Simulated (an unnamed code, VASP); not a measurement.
## FeO in VASP and in the unnamed code

The input INCAR:

```
SYSTEM = FeO
PREC = Accurate ; ENCUT = 1340
EDIFF = 1E-6 ; ISMEAR = -1
SIGMA = 0.05 ; LREAL = .FALSE.
LASPH = .TRUE. ; NELM = 200
ALGO = Normal ; ISIF = 2
LWAVE = .FALSE. ; LCHARG = .FALSE.
ISPIN = 2 ; MAGMOM = 3 0
LORBIT = 11 ; LMAXMIX = 4
GGA = PE ; NBANDS = 22
GGA_COMPAT = .FALSE.
```

The input KPOINTS:

```
regular mesh
0
G
  11 11 11
  0 0 0
```

File POSCAR:

```
FeO
1.0
    0.0000000000      2.1262695598      2.1262695598
    2.1262695598      0.0000000000      2.1262695598
    2.1262695598      2.1262695598      0.0000000000
Fe O
1 1
Direct
    0.0000000000      0.0000000000      0.0000000000
    0.5000000000      0.5000000000      0.5000000000
```

input.yaml

```yaml
crystal:
  lattice:
    - [0.0, 2.1262695598, 2.1262695598]
    - [2.1262695598, 0.0, 2.1262695598]
    - [2.1262695598, 2.1262695598, 0.0]
  atoms:
    - { symbol: Fe, position: [0.0, 0.0, 0.0], spin: 3.0 }
    - { symbol: O, position: [0.5, 0.5, 0.5] }
hamiltonian:
  xc: pbe
  pseudopotentials: { kind: paw }
magnetization:
  spin_polarized: true
kpoints:
  mp_grid: { grid: [11, 11, 11] }
scf:
  occupations: { method: fermi_dirac, width: 0.05 }
output:
  forces: true
  stress: true
  eigenvalues: true
  write_density: true
  write_potential: true
  elf: true
  volumetric_format: npy
```

Alike in both runs: task single point; functional PBE; k mesh 11 × 11 × 11; occupations fermi-dirac, width 0.05 eV; collinear spin.

|  | VASP | unnamed code |
| --- | --- | --- |
| version | VASP 6.6.1 | unnamed code |
| potentials or method | VASP PAW PBE potentials, release 64 (Fe_sv, O_h) | unnamed-code PAW |
| plane-wave cutoff (eV) | 1340 | 420 |
| valence electrons in the cell | 22 | 22 |

```csv
,VASP,unnamed code,unnamed code less VASP
gap on the k mesh at the Fermi level (eV),none,none,-
pressure (GPa),7.3,8.0,+0.76
net moment per atom (μB),2.00,2.00,0.000
size of the moment on the site where the two differ most (μB),0.24,0.33,+0.090
```

Site moments also hang on the region over which each program counts them. A gap of «none» marks a metal or a gap that the smearing closes.

Run times:

|  | VASP | unnamed code |
| --- | --- | --- |
| wall time | not given | 2.9 s |
| run on | 1 core | 1 thread |
| processor | Intel Xeon 6975P-C (Granite Rapids) | Intel Xeon at 2.3 GHz |
| launch command | `mpirun -np 1 vasp_std > vasp.out` | `dft run input.yaml --threads 1 --pin off --max-ram 3584MiB --backend cpu --events-out ev --progress --plain --runs-dir out` |

Each run was timed once on a host shared with other jobs, which can slow it. A time includes anything else that the run computed. The unnamed code was a development build. These times show the scale of the cost.
